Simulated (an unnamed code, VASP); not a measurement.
# NaI: VASP beside the unnamed code

```
Na I
1.0
     3.92498    0.00000    0.00000
     0.00000    3.92498    0.00000
     0.00000    0.00000    4.04054
Na I
1 1
Direct
  0.00000 0.00000 0.00000
  0.50000 0.50000 0.50000
```

Change from the starting cell: biaxial_xy strain -2.9%.

Alike in both runs: task single point; functional HSE06; k mesh 4 × 4 × 4; no spin polarisation.

|  | VASP | unnamed code |
| --- | --- | --- |
| version | VASP 6.6.1 | unnamed code |
| potentials or method | VASP PAW PBE potentials, release 64 (Na_pv, I) | plane waves, PAW |
| plane-wave cutoff (eV) | 520 | 420 |
| occupations | gaussian, width 0.01 eV | fixed |
| valence electrons in the cell | 14 | 26 |

The unnamed code gave:

| Property | Result |
| --- | --- |
| gap on the k mesh at the Fermi level (eV) | 3.25 |
| pressure (GPa) | 1.4 |
| traceless stress, the component that is largest in VASP (GPa) | -1.13 |

Problem. What did VASP give for the same quantities?

Solution. gap on the k mesh at the Fermi level (eV): 3.23; pressure (GPa): 1.4; traceless stress, the component that is largest in VASP (GPa): -1.12.

VASP's potentials hold 14 valence electrons a cell and the unnamed code's 26, so a difference there can come from the potentials and not from the codes. The unnamed code's warnings: stress exchange threshold loose, stress scf threshold loose.

Spin-orbit coupling is off throughout.

How long it took:

|  | VASP | unnamed code |
| --- | --- | --- |
| wall time | not given | 35 s |
| run on | 1 core | 4 threads |
| processor | virtual AMD Turin | not recorded |
| launch command | `mpirun -np 1 vasp_std > vasp.out` | `dft run input.yaml --threads 4 --pin off --max-ram 3686MiB --backend cpu --events-out ev --progress --plain --runs-dir out` |

Each time is that of a single run on a shared host, so it is rough. A time includes anything else that the run computed. The unnamed code was a development build.
